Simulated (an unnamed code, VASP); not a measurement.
**LiH in VASP and in the unnamed code**

```
Li H
1.0
     2.50166    0.00000    0.00000
     0.00000    2.50166    0.00000
     0.00000    0.00000    2.50166
Li H
1 1
Cartesian
  0.0000 0.0000 0.0000
  1.2508 1.2508 1.2508
```

Alike in both runs: task single point; functional r2SCAN; k mesh 3 × 3 × 3; no spin polarisation.

|  | VASP | unnamed code |
| --- | --- | --- |
| version | VASP 6.6.1 | unnamed code |
| potentials or method | VASP PAW PBE potentials, release 64 (Li_sv, H) | plane waves |
| plane-wave cutoff (eV) | 830 | 500 |
| occupations | gaussian, width 0.01 eV | fixed |
| valence electrons in the cell | 4 | 4 |

VASP gave:

| Property | Result |
| --- | --- |
| gap on the k mesh at the Fermi level (eV) | 6.83 |
| pressure (GPa) | -2.5 |

Estimate the unnamed code's values.

gap on the k mesh at the Fermi level (eV): 6.72; pressure (GPa): -2.5.

VASP's potentials were made for PBE, not for r2SCAN.

The k mesh is coarse, so the values compare programs but aren't converged.

Cost of the runs:

|  | VASP | unnamed code |
| --- | --- | --- |
| wall time | not given | 0.32 s |
| run on | 1 core | 4 threads |
| processor | Intel Xeon 8259CL | Arm Neoverse V1 |
| launch command | `mpirun -np 1 vasp_std > vasp.out` | `dft run input.yaml --threads 4 --pin off --max-ram 3686MiB --backend cpu --events-out ev --progress --plain --runs-dir out` |

Each time is that of a single run on a shared host, so it is rough. A run may also have computed things that aren't shown. The unnamed code was a development build. These times show the scale of the cost.
